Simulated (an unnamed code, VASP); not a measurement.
InAg2: VASP beside the unnamed code

File INCAR:

```
SYSTEM = InAg2
PREC = Accurate
ENCUT = 520
EDIFF = 1E-6
ISMEAR = 0
SIGMA = 0.1
LREAL = .FALSE.
LASPH = .TRUE.
NELM = 60
ALGO = Fast
ISIF = 2
LWAVE = .FALSE.
LCHARG = .TRUE.
GGA = PE
LELF = .TRUE.
LVHAR = .TRUE.
NBANDS = 24
```

KPOINTS

```
regular mesh
0
G
  6 6 2
  0 0 0
```

File POSCAR:

```
InAg2
1.0
    2.9916992700      0.0000000000      0.0000000000
   -1.4958496400      2.5908875700      0.0000000000
    0.0000000000      0.0000000000      7.8703313800
In Ag
1 2
Direct
    0.0000000000      0.0000000000      0.0000000000
    0.3333333300      0.6666666700      0.3308602500
    0.6666666700      0.3333333300      0.6691397500
```

Input for the unnamed code:

```yaml
crystal:
  lattice:
    - [2.99169927, 0.0, 0.0]
    - [-1.49584964, 2.59088757, 0.0]
    - [0.0, 0.0, 7.87033138]
  atoms:
    - { symbol: In, position: [0.0, 0.0, 0.0] }
    - { symbol: Ag, position: [0.33333333, 0.66666667, 0.33086025] }
    - { symbol: Ag, position: [0.66666667, 0.33333333, 0.66913975] }
basis:
  ecutwfc: 420
kpoints:
  mp_grid: { grid: [6, 6, 2] }
hamiltonian:
  xc: pbe
scf:
  occupations: { method: gaussian, width: 0.1 }
  lower_state_search: "off"
output:
  forces: true
  stress: true
  eigenvalues: true
```

Alike in both runs: task single point; functional PBE; k mesh 6 × 6 × 2; occupations gaussian, width 0.1 eV; no spin polarisation.

|  | VASP | unnamed code |
| --- | --- | --- |
| version | VASP 6.6.1 | unnamed code |
| potentials or method | VASP PAW PBE potentials, release 64 (In_d, Ag) | scalar-relativistic, plane waves, PAW |
| plane-wave cutoff (eV) | 520 | 420 |
| valence electrons in the cell | 35 | 51 |

The unnamed code gave:

```
gap on the k mesh at the Fermi level (eV)                     : none
pressure (GPa)                                                : 0.4
traceless stress, the component that is largest in VASP (GPa) : -5.99
rms of the force components (eV/Å)                            : 0.202
```

Problem. Estimate VASP's values.

Solution. gap on the k mesh at the Fermi level (eV): none; pressure (GPa): 0.5; traceless stress, the component that is largest in VASP (GPa): -5.91; rms of the force components (eV/Å): 0.203.

Atom by atom the forces differ by 0.001 eV/Å (rms over components). A gap of «none» marks a metal or a gap that the smearing closes. With one functional, cell and mesh, what is left measures potentials, basis and numerics. VASP's potentials hold 35 valence electrons a cell and the unnamed code's 51, so a difference there can come from the potentials and not from the codes.

The k mesh is coarse, so the values compare programs but aren't converged.

How long it took:

- unnamed code: 3.6 s of wall time on 1 thread of an Intel Xeon at 2.5 GHz (Skylake/Cascade Lake), started by `dft run input.yaml --threads 1 --pin off --max-ram 2560MiB --backend cpu --events-out ev --progress --plain --runs-dir out`.

Each time is that of a single run on a host shared with other jobs, which can slow it. A time includes anything else that the run computed. The unnamed code was a development build. These times show the scale of the cost.
